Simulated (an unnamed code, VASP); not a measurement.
CdI in VASP and in the unnamed code

```
CELL_PARAMETERS angstrom
-2.56803 2.56803 3.63741
2.56803 -2.56803 3.63741
2.56803 2.56803 -3.63741
ATOMIC_POSITIONS crystal
Cd 0.25000 0.75000 0.50000
I 0.00000 0.00000 0.00000
```

Alike in both runs: functional PBE; k mesh 6 × 6 × 6; occupations gaussian, width 0.1 eV; no spin polarisation.

The unnamed code relaxed the structure, and its values are those at the end. VASP's run is a single point on that final structure, the one shown.

```csv
,VASP,unnamed code
version,VASP 6.6.1,unnamed code
potentials or method,"VASP PAW PBE potentials, release 64 (Cd, I), cutoff 520 eV","scalar-relativistic, plane waves, PAW"
valence electrons in the cell,19,37
```

The unnamed code gave:

| Quantity | Value |
| --- | --- |
| gap on the k mesh at the Fermi level (eV) | none |
| pressure (GPa) | 0.3 |

Problem. What did VASP give for the same quantities?

Solution. gap on the k mesh at the Fermi level (eV): none; pressure (GPa): 0.4.

A gap of «none» marks a metal or a gap that the smearing closes. With one functional, cell and mesh, what is left measures potentials, basis and numerics. VASP's potentials hold 19 valence electrons a cell and the unnamed code's 37, so a difference there can come from the potentials and not from the codes.

Spin-orbit coupling is off throughout.

Cost of the runs:

- unnamed code: 25 s of wall time on 1 thread (processor not recorded), started by `dft run input.yaml --threads 1 --pin off --max-ram 1331MiB --backend cpu --events-out ev --progress --plain --runs-dir out`.

Each run was timed once on a host shared with other jobs, which can slow it. The unnamed code's time covers its whole relaxation, of 5 steps. The unnamed code was a development build.
